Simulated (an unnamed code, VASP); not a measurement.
## Two plane-wave programs on WS

```
CELL_PARAMETERS angstrom
0.00000 2.96904 2.96904
2.96904 0.00000 2.96904
2.96904 2.96904 0.00000
ATOMIC_POSITIONS crystal
W 0.00000 0.00000 0.00000
S 0.25000 0.25000 0.25000
```

Alike in both runs: functional PBE; k mesh 6 × 6 × 6; occupations gaussian, width 0.1 eV; collinear spin; Hubbard terms W d U = 6.2 eV.

The unnamed code relaxed the structure, and its values are those at the end. VASP's run is a single point on that final structure, the one shown.

```csv
,VASP,unnamed code
version,VASP 6.6.1,unnamed code
potentials or method,"VASP PAW PBE potentials, release 64 (W_sv, S)","scalar-relativistic, plane waves, PAW"
plane-wave cutoff (eV),520,420
valence electrons in the cell,20,20
```

```tsv
	VASP	unnamed code	unnamed code less VASP
gap on the k mesh at the Fermi level (eV)	none	none	-
pressure (GPa)	-1.6	0.3	+1.90
net moment per atom (μB)	2.00	2.00	+0.001
size of the moment on the site where the two differ most (μB)	3.18	2.72	-0.465
```

Site moments also hang on the region over which each program counts them. The programs project onto different local orbitals, so the same U acts differently, and such runs can settle in different states. A gap of «none» marks a metal or a gap that the smearing closes. The unnamed code's warnings: filled band counts differ across k points.

Spin-orbit coupling is off throughout.

Cost of the runs:

|  | unnamed code | VASP |
| --- | --- | --- |
| wall time | 29 s | not given |
| run on | 1 thread | 4 cores (one MPI rank each) |
| processor | Arm Neoverse V2 | Intel Xeon 6975P-C (Granite Rapids) |
| launch command | `dft run input.yaml --threads 1 --pin off --max-ram 2560MiB --backend cpu --events-out ev --progress --plain --runs-dir out` | `mpirun -np 4 vasp_std > vasp.out` |

Each run was timed once on a shared host, so it is rough. The unnamed code's time covers its whole relaxation, of 8 steps. The unnamed code was a development build. These times show the scale of the cost.
